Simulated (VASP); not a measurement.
# BaTe (Fm-3m) in VASP: dielectric tensor with PBE

Aim: the dielectric tensor of BaTe with PBE.

Everything below comes from runs of VASP 6.6.1. Logs are shortened: lines on timing, memory, paths and dates and some standing lists are left out, and cuts for length are marked.

## 1. The cell of the first run

It takes space group Fm-3m (No. 225, cubic). The conventional cell has a = 7.065 Å, b = 7.065 Å, c = 7.065 Å, α = 90.00°, β = 90.00°, γ = 90.00°. Ba (site symmetry m-3m) has 6 Te at 3.53 Å within 4.6 Å. Te (site symmetry m-3m) has 6 Ba at 3.53 Å within 4.6 Å.

## 2. Dielectric tensor, PBE

Input file INCAR:

```
PREC = Accurate ; ENCUT = 520
EDIFF = 1E-8 ; ISMEAR = 0
SIGMA = 0.01 ; LREAL = False
LASPH = True ; NELM = 80
ALGO = Normal ; ISIF = 2
LWAVE = False ; LCHARG = False
GGA = PE ; LEPSILON = True
```

Input file KPOINTS:

```
regular mesh
0
Gamma
  6 6 6
```

Input file POSCAR:

```
BaTe
1.0
    0.0000000000      3.5323793482      3.5323793482
    3.5323793482      0.0000000000      3.5323793482
    3.5323793482      3.5323793482      0.0000000000
Ba Te
1 1
Direct
    0.0000000000      0.0000000000      0.0000000000
    0.5000000000      0.5000000000      0.5000000000
```

Potentials or basis: VASP PAW PBE potentials, release 64 (Ba_sv, Te).

Started as:

```sh
cat potpaw_PBE.64/Ba_sv/POTCAR potpaw_PBE.64/Te/POTCAR > POTCAR
mpirun -np 1 vasp_std > vasp.out
```

OUTCAR:

```text
PREC = Accurate
   ENCUT = 520
   EDIFF = 1E-8
   ISMEAR = 0
   LREAL = False
   LASPH = True
   NELM = 80
   ISIF = 2
   GGA = PE
   LEPSILON = True

 ion  position               nearest neighbor table
   1  0.000  0.000  0.000-   2 3.53   2 3.53   2 3.53   2 3.53   2 3.53   2 3.53
   2  0.500  0.500  0.500-   1 3.53   1 3.53   1 3.53   1 3.53   1 3.53   1 3.53

  LATTYP: Found a face centered cubic cell.
 ALAT       =     7.0647586964

  Lattice vectors:

 A1 = (   0.0000000000,   3.5323793482,   3.5323793482)
 A2 = (   3.5323793482,   0.0000000000,   3.5323793482)
 A3 = (   3.5323793482,   3.5323793482,   0.0000000000)

Analysis of symmetry for initial positions (statically):
=====================================================================
 Subroutine PRICEL returns:
 Original cell was already a primitive cell.

 Routine SETGRP: Setting up the symmetry group for a
 face centered cubic supercell.

 Subroutine GETGRP returns: Found 48 space group operations
 (whereof 48 operations were pure point group operations)
 out of a pool of 48 trial point group operations.

The static configuration has the point symmetry O_h .

Analysis of symmetry for dynamics (positions and initial velocities):
=====================================================================
 Subroutine PRICEL returns:
 Original cell was already a primitive cell.

 Routine SETGRP: Setting up the symmetry group for a
 face centered cubic supercell.

 Subroutine GETGRP returns: Found 48 space group operations
 (whereof 48 operations were pure point group operations)
 out of a pool of 48 trial point group operations.

The dynamic configuration has the point symmetry O_h .

 Subroutine INISYM returns: Found 48 space group operations
 (whereof 48 operations are pure point group operations),
 and found     1 'primitive' translations

----------------------------------------------------------------------------------------

                                     Primitive cell

  volume of cell :      88.1520

  direct lattice vectors                    reciprocal lattice vectors
     0.000000000  3.532379348  3.532379348    -0.141547651  0.141547651  0.141547651
     3.532379348  0.000000000  3.532379348     0.141547651 -0.141547651  0.141547651
     3.532379348  3.532379348  0.000000000     0.141547651  0.141547651 -0.141547651

  length of vectors
     4.995538782  4.995538782  4.995538782     0.245167724  0.245167724  0.245167724

  position of ions in fractional coordinates (direct lattice)
     0.000000000  0.000000000  0.000000000
     0.500000000  0.500000000  0.500000000

  ion indices of the primitive-cell ions
   primitive index   ion index
                 1           1
                 2           2

----------------------------------------------------------------------------------------

 KPOINTS: regular mesh

Automatic generation of k-mesh.
 Grid dimensions read from file:
 generate k-points for:    6    6    6

 Generating k-lattice:

  Cartesian coordinates                     Fractional coordinates (reciprocal lattice)
    -0.023591275  0.023591275  0.023591275     0.166666667  0.000000000  0.000000000
     0.023591275 -0.023591275  0.023591275     0.000000000  0.166666667  0.000000000
     0.023591275  0.023591275 -0.023591275     0.000000000  0.000000000  0.166666667

  Length of vectors
     0.040861287  0.040861287  0.040861287

  Shift w.r.t. Gamma in fractional coordinates (k-lattice)
     0.000000000  0.000000000  0.000000000

 Subroutine IBZKPT returns following result:
 ===========================================

 Found     16 irreducible k-points:

 Following reciprocal coordinates:
            Coordinates               Weight
[... 66 lines left out ...]
 Gauss-broadening in eV      SIGMA  =   0.01
  energy-cutoff  :      520.00
  volume of cell :       88.15
 maximum number of plane-waves:      2421
 NGX is ok and might be reduce to    40

--------------------------------------- Ionic step        1  -------------------------------------------

 number of electron      16.0000000 magnetization

 E-fermi :   2.1904     XC(G=0):  -8.1357

 val. band max:        2.1058135573   @ k =   0.0000   0.0000   0.0000
 cond. band min:       3.6834028607   @ k =   0.5000   0.5000   0.0000
 fundamental gap:      1.5775893033
 Fermi energy:         2.1903606069

 k-point     1 :       0.0000    0.0000    0.0000
  band No.  band energies     occupation
      1     -24.9874      2.00000
      2     -10.1322      2.00000
      3     -10.1322      2.00000
      4     -10.1322      2.00000
      5      -7.3751      2.00000
      6       2.1058      2.00000
      7       2.1058      2.00000
      8       2.1058      2.00000
      9       4.9100      0.00000
     10       5.0473      0.00000
     11       5.0473      0.00000
     12       5.0473      0.00000
[... 211 lines left out ...]
 k-point    16 :      -0.3333    0.5000    0.1667
  band No.  band energies     occupation
      1     -24.9724      2.00000
      2     -10.2898      2.00000
      3     -10.2488      2.00000
      4     -10.2343      2.00000
      5      -7.0432      2.00000
      6       1.0567      2.00000
      7       1.0587      2.00000
      8       1.3679      2.00000
      9       4.6813      0.00000
     10       6.6041      0.00000
     11       6.7271      0.00000
     12       7.2838      0.00000

  FORCE on cell =-STRESS in cart. coord.  units (eV):
  Direction    XX          YY          ZZ          XY          YZ          ZX
  --------------------------------------------------------------------------------------
  -------------------------------------------------------------------------------------
  Total        0.1661094      0.1661094      0.1661094      0.0000000      0.0000000     -0.0000000
  in kB        3.0190678      3.0190678      3.0190678      0.0000000      0.0000000     -0.0000000
  external PRESSURE =       3.0190678 kB  Pullay stress =       0.0000000 kB

 VOLUME and BASIS-vectors are now :
 -----------------------------------------------------------------------------
  energy-cutoff  :      520.00
  volume of cell :       88.15
      direct lattice vectors                 reciprocal lattice vectors
     0.000000000  3.532379348  3.532379348    -0.141547651  0.141547651  0.141547651
     3.532379348  0.000000000  3.532379348     0.141547651 -0.141547651  0.141547651
     3.532379348  3.532379348  0.000000000     0.141547651  0.141547651 -0.141547651

 POSITION                                       TOTAL-FORCE (eV/Angst)
 -----------------------------------------------------------------------------------
      0.00000      0.00000      0.00000         0.000000      0.000000     -0.000000
      3.53238      3.53238      3.53238        -0.000000     -0.000000      0.000000
 -----------------------------------------------------------------------------------
    total drift:                                0.000000     -0.000000     -0.000000

  FREE ENERGIE OF THE ION-ELECTRON SYSTEM (eV)
  ---------------------------------------------------
  free  energy   TOTEN  =        -8.6282264202 eV

  energy  without entropy=       -8.6282264202  energy(sigma->0) =       -8.62822642

 HEAD OF MICROSCOPIC STATIC DIELECTRIC TENSOR (INDEPENDENT PARTICLE, excluding Hartree and local field effects)
 ------------------------------------------------------
           6.635110     0.000000    -0.000000
           0.000000     6.635110     0.000000
          -0.000000     0.000000     6.635110
 ------------------------------------------------------

 Free energy of the ion-electron system (eV)
  ---------------------------------------------------
  ---------------------------------------------------
  free energy    TOTEN  =        -1.41977406 eV

  energy without entropy =       -1.41977406

------------------------ aborting loop because EDIFF is reached ----------------------------------------

--------------------------------------- Ionic step        2  -------------------------------------------

------------------------ aborting loop because EDIFF is reached ----------------------------------------

--------------------------------------- Ionic step        3  -------------------------------------------

 Free energy of the ion-electron system (eV)
  ---------------------------------------------------
  ---------------------------------------------------
  free energy    TOTEN  =        -1.41976616 eV

  energy without entropy =       -1.41976616

------------------------ aborting loop because EDIFF is reached ----------------------------------------

 PIEZOELECTRIC TENSOR FIELD DIRECTION 3  (e Angst)
 -----------------------------------------------------------------------------
     0.00087  0.00000 -0.00000           (  0.00001  0.00000  0.00000)
     0.00000  0.00087  0.00000           (  0.00000  0.00001  0.00000)
     0.00000 -0.00000 -0.00527           (  0.00000  0.00000  0.00002)

 PIEZOELECTRIC TENSOR FIELD DIRECTION 3  (C/m^2)
 -----------------------------------------------------------------------------
     0.00016  0.00000 -0.00000
     0.00000  0.00016  0.00000
     0.00000 -0.00000 -0.00096

 MACROSCOPIC STATIC DIELECTRIC TENSOR (including local field effects in DFT)
 ------------------------------------------------------
           6.122385     0.000000    -0.000000
           0.000000     6.122385    -0.000000
           0.000000     0.000000     6.122385
 ------------------------------------------------------

 PIEZOELECTRIC TENSOR (including local field effects)  for field in x, y, z        (e  Angst)
          XX          YY          ZZ          XY          YZ          ZX
  --------------------------------------------------------------------------------
  x     0.00000     0.00000     0.00000     0.00000     0.00000     0.00000
  y     0.00000     0.00000     0.00000     0.00000     0.00000     0.00000
  z     0.00000     0.00000     0.00000     0.00000     0.00000     0.00000

 PIEZOELECTRIC TENSOR (including local field effects)  for field in x, y, z        (C/m^2)
          XX          YY          ZZ          XY          YZ          ZX
  --------------------------------------------------------------------------------
  x     0.00000     0.00000     0.00000     0.00000     0.00000     0.00000
  y     0.00000     0.00000     0.00000     0.00000     0.00000     0.00000
  z     0.00000     0.00000     0.00000     0.00000     0.00000     0.00000

 BORN EFFECTIVE CHARGES (including local field effects) (in |e|, cummulative output)
 ---------------------------------------------------------------------------------
 ion    1
    1     2.61767     0.00000     0.00000
    2     0.00000     2.61767     0.00000
    3     0.00000     0.00000     2.61767
 ion    2
    1    -2.61767     0.00000     0.00000
    2     0.00000    -2.61767     0.00000
    3     0.00000     0.00000    -2.61767
```

It took 7.1 min on 1 thread of Intel Xeon Platinum 8275CL at 3.00GHz (Skylake/Cascade Lake), shared host; peak memory 0.32 GiB.

Results:

- Band gap on the k mesh: 1.58 eV (least direct gap 1.96 eV)
- Electronic dielectric tensor (diagonal): 6.12
- Born charges (mean of the diagonal): Ba +2.62; Te -2.62 e

Electronic dielectric tensor:
```
6.12 0.00 0.00
0.00 6.12 0.00
0.00 0.00 6.12
```

Born effective charge tensors (e):
atom 1, Ba
```
2.62 0.00 0.00
0.00 2.62 0.00
0.00 0.00 2.62
```
atom 2, Te
```
-2.62  0.00  0.00
 0.00 -2.62  0.00
 0.00  0.00 -2.62
```

Caveat: spin-orbit coupling is left out, which moves the levels of the heavy elements.
